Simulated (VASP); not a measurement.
Set up this calculation in VASP 6.6.1, as the native input.

| Property | Result |
| --- | --- |
| Task | single point |
| Functional | PBE |
| Potentials or basis | VASP PAW PBE potentials, release 64 (Co) |
| Cutoff | 520 eV |
| k mesh | 17 × 17 × 10 |
| Occupations | fermi-dirac, width 0.05 eV |
| Spin | no spin polarisation |
| Dipole correction | no |
| Further INCAR settings | ALGO = Normal; EDIFF = 1e-06; NBANDS = 16 |

The structure of Co lies in POSCAR:

```
Co
1.0
    2.1558269873      0.0000000000      0.0000000000
   -1.0779134936      1.8670009371      0.0000000000
    0.0000000000      0.0000000000      3.4913186301
Co
2
Direct
    0.3333333333      0.6666666667      0.2500000000
    0.6666666667      0.3333333333      0.7500000000
```

One way to write it, as run:

INCAR

```
ALGO = Normal
EDIFF = 1E-6
ENCUT = 520
GGA = PE
ISIF = 2
ISMEAR = -1
LASPH = True
LCHARG = False
LREAL = False
LWAVE = False
NBANDS = 16
NELM = 100
PREC = Accurate
SIGMA = 0.05
```

KPOINTS

```
k-points
0
Gamma
  17 17 10
```

Potentials or basis: VASP PAW PBE potentials, release 64 (Co).

Run with:

```bash
$ cat potpaw_PBE.64/Co/POTCAR > POTCAR
$ mpirun -np 1 vasp_std > vasp.out
```

It gave:

```yaml
Pressure: 236.6 GPa
Band_gap_on_the_k_mesh: zero (bands 9 and 10 overlap by 2.66 eV)
```

Caveat: the cell stands under pressure; the run has no spin polarisation.

It took 26 s on 1 thread of Intel(R) Xeon(R) Platinum 8488C (Sapphire Rapids), on a shared host, peak memory 0.15 GiB.
